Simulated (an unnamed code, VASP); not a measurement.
This is a calculation of Sc for VASP 6.6.1.

INCAR

```
SYSTEM = Sc
ALGO = Normal ; EDIFF = 1E-6
ENCUT = 500 ; GGA = PE
GGA_COMPAT = .FALSE. ; ISIF = 2
ISMEAR = 0 ; LASPH = .TRUE.
LCHARG = .FALSE. ; LREAL = .FALSE.
LWAVE = .FALSE. ; NBANDS = 12
NELM = 120 ; PREC = Accurate
SIGMA = 0.05
```

File KPOINTS:

```
k-points
0
G
  10 10 10
  0 0 0
```

File POSCAR:

```
Sc
1.0
    3.2095971400      0.0000000000      0.0000000000
   -1.3712604688      2.9019232464      0.0000000000
   -0.9191683359     -1.4509616237      2.7113379977
Sc
1
Direct
    0.0000000000      0.0000000000      0.0000000000
```

Potentials or basis: VASP PAW PBE potentials, release 64 (Sc_sv).

Command:

```bash
$ cat potpaw_PBE.64/Sc_sv/POTCAR > POTCAR
$ mpirun -np 1 vasp_std > vasp.out
```

Q: Translate it to the unnamed code. Potentials there: all-electron LAPW, scalar-relativistic.

A: As run (the cutoff follows the program's own potentials):

File input.yaml:

```yaml
crystal:
  lattice:
    - [3.20959714, 0.0, 0.0]
    - [-1.3712604688, 2.9019232464, 0.0]
    - [-0.9191683359, -1.4509616237, 2.7113379977]
  atoms:
    - { symbol: Sc, position: [0.0, 0.0, 0.0] }
kpoints:
  mp_grid: { grid: [10, 10, 10] }
scf:
  occupations: { method: gaussian, width: 0.05 }
hamiltonian:
  xc: pbe
  pseudopotentials: { kind: all_electron, lapw: { basis_error: 0.001 } }
output:
  forces: true
  stress: true
  eigenvalues: true
```

Potentials or basis: all-electron LAPW, scalar-relativistic.

The run is started by

```console
$ dft run input.yaml --threads 1 --pin off --max-ram 3072MiB --backend cpu --events-out ev --progress --plain --runs-dir out
```

Both were run:

|  | VASP | unnamed code | unnamed code less VASP |
| --- | --- | --- | --- |
| gap on the k mesh at the Fermi level (eV) | none | none | - |
| pressure (GPa) | -0.9 | -0.9 | 0.00 |
| traceless stress, the component that is largest in VASP (GPa) | 0.37 | 0.37 | 0.000 |

A gap of «none» marks a metal or a gap that the smearing closes. The unnamed code ran all-electron here, and VASP with PAW potentials.

Cost of the runs:

- unnamed code: 5.3 s of wall time on 1 thread of an Intel Xeon at 2.7 GHz, started by `dft run input.yaml --threads 1 --pin off --max-ram 3072MiB --backend cpu --events-out ev --progress --plain --runs-dir out`.

Each time is that of a single run on a shared host, so it is rough. A run may also have computed things that aren't shown. The unnamed code was a development build. These times show the scale of the cost.
